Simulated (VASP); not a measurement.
Set up this calculation in VASP 6.6.1, as the native input.

```
Task                   : single point
Functional             : LDA
Potentials or basis    : VASP PAW LDA potentials, release 64 (Ga_d)
Cutoff                 : 520 eV
k mesh                 : 14 × 14 × 4
Occupations            : fermi-dirac, width 0.1 eV
Spin                   : no spin polarisation
Dipole correction      : no
Further INCAR settings : ALGO = Normal; EDIFF = 1e-07; NBANDS = 34
```

The structure of Ga lies in POSCAR:

```
Ga
1.0
    3.0152665681      0.0000000000      0.0000000000
   -1.5076332841      2.6112974471      0.0000000000
    0.0000000000      0.0000000000      9.4181057408
Ga
4
Direct
    0.0000000000      1.0000000000      1.0000000000
    0.0000000000      1.0000000000      0.5000000000
    0.3333333333      0.6666666667      0.2500000000
    0.6666666667      0.3333333333      0.7500000000
```

This isn't the form of Ga at room conditions, which is orthorhombic.

One way to write it, as run:

INCAR

```
PREC = Accurate ; ENCUT = 520
EDIFF = 1E-7 ; ISMEAR = -1
SIGMA = 0.1 ; LREAL = F
LASPH = T ; NELM = 60
ALGO = Normal ; ISIF = 2
LWAVE = F ; LCHARG = F
GGA = CA ; NBANDS = 34
```

KPOINTS

```
Automatic mesh
0
Gamma
  14 14 4
```

Potentials or basis: VASP PAW LDA potentials, release 64 (Ga_d).

The run is started by

```sh
$ cat potpaw_LDA.64/Ga_d/POTCAR > POTCAR
$ mpirun -np 1 vasp_std > vasp.out
```

It gave:

The pressure is -3.9 GPa and the band gap on the k mesh is zero (bands 26 and 27 overlap by 6.18 eV).

Caveat: the cell stands under tension.

Run time: 60 s on 1 thread of Intel(R) Xeon(R) 6975P-C (Granite Rapids), on a shared host, peak memory 0.24 GiB.
